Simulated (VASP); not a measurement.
Here is a VASP 6.6.1 calculation.

POSCAR

```
HgTe
1.0
    4.6760943945      0.0000000000      0.0000000000
   -2.3380471973      4.0496165361      0.0000000000
    0.0000000000      0.0000000000     10.3836054309
Hg Te
3 3
Direct
    0.3088729406      0.3088729406      0.0000000000
    0.0000000000      0.6911270594      0.6666666667
    0.6911270594      0.0000000000      0.3333333333
    0.4888566925      0.4888566925      0.5000000000
    0.0000000000      0.5111433075      0.1666666667
    0.5111433075      0.0000000000      0.8333333333
```

The input INCAR.step1:

```
SYSTEM = HgTe
PREC = Accurate
ENCUT = 520
ISMEAR = 0
SIGMA = 0.02
LREAL = .False.
LASPH = .True.
NELM = 100
NBANDS = 36
GGA = PE
ALGO = Normal
EDIFF = 1E-4
LWAVE = .True.
LCHARG = .False.
```

INCAR.step2

```
SYSTEM = HgTe
PREC = Accurate
ENCUT = 520
EDIFF = 1E-6
ISMEAR = 0
SIGMA = 0.02
LREAL = .False.
LASPH = .True.
NELM = 100
ALGO = Normal
ISIF = 2
LWAVE = .False.
LCHARG = .False.
METAGGA = R2SCAN
LMIXTAU = .True.
NBANDS = 36
ISTART = 1
```

File KPOINTS:

```
Automatic mesh
0
Gamma
  6 6 4
  0 0 0
```

Potentials or basis: VASP PAW PBE potentials, release 64 (Hg, Te).

The run is started by

```bash
$ cat potpaw_PBE.64/Hg/POTCAR potpaw_PBE.64/Te/POTCAR > POTCAR
$ cp INCAR.step1 INCAR
$ mpirun -np 1 vasp_std > vasp.out
$ cp INCAR.step2 INCAR
$ mpirun -np 1 vasp_std > vasp.out
```

**Question.** What does it give for the largest force?

**Answer.** 0.034 eV/Å.

**Question.** What does it give for the pressure?

**Answer.** 0.1 GPa.

**Question.** Estimate the band gap on the k mesh.

**Answer.** 0.94 eV, indirect (least direct gap 1.11 eV).

Forces on the atoms (eV/Å):
```
Hg   0.003  0.006  0.000
Hg   0.003 -0.006  0.000
Hg  -0.006  0.000  0.000
Te  -0.017 -0.029  0.000
Te  -0.017  0.029  0.000
Te   0.034  0.000  0.000
```

Caveat: the PAW data sets were made with another functional, which shifts forces and pressure a little; spin-orbit coupling is left out, which moves the levels of the heavy elements. r2SCAN opens gaps a little over a GGA but as a rule still falls short of measured ones.

The r2SCAN single point behind this (6 atoms in its input) took 13 min of wall time on one MPI rank of Intel Xeon Platinum 8259CL (Skylake/Cascade Lake). The host was shared with other jobs.
